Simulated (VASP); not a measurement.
Set up this calculation in VASP 6.6.1, as the native input.

```yaml
Task: single point
Functional: PBEsol
Potentials_or_basis: VASP PAW PBE potentials, release 64 (Ga_d, P)
Cutoff: 500 eV
k_mesh: 6 × 6 × 6
Occupations: gaussian, width 0.01 eV
Spin: no spin polarisation
Dipole_correction: no
Further_INCAR_settings: ALGO = Normal; EDIFF = 1e-06; NBANDS = 16
```

The structure of GaP (gw) lies in POSCAR:

```
GaP
1.0
    0.0426270043      2.7522958510      2.7522958510
    2.7522958510      0.0426270043      2.7522958510
    2.7522958510      2.7522958510      0.0426270043
Ga P
1 1
Direct
    0.0009967346      0.0009967346      0.0009967346
    0.2490032654      0.2490032654      0.2490032654
```

These files were run (other wordings do the same):

INCAR

```
SYSTEM = GaP
ALGO = Normal ; EDIFF = 1E-6
ENCUT = 500 ; GGA = PS
GGA_COMPAT = .FALSE. ; ISIF = 2
ISMEAR = 0 ; LASPH = .TRUE.
LCHARG = .FALSE. ; LREAL = .FALSE.
LWAVE = .FALSE. ; NBANDS = 16
NELM = 120 ; PREC = Accurate
SIGMA = 0.01
```

KPOINTS

```
k-points
0
G
  6 6 6
  0 0 0
```

Potentials or basis: VASP PAW PBE potentials, release 64 (Ga_d, P).

Launch:

```sh
$ cat potpaw_PBE.64/Ga_d/POTCAR potpaw_PBE.64/P/POTCAR > POTCAR
$ mpirun -np 1 vasp_std > vasp.out
```

It gave:

```
Pressure               : -1.1 GPa
Band gap on the k mesh : 1.40 eV, indirect (least direct gap 1.61 eV)
```

Caveat: the PAW data sets were made with another functional, which shifts forces and pressure a little.

Wall time 24 s on 1 thread of Intel Xeon 8259CL (shared host), peak memory 0.16 GiB.
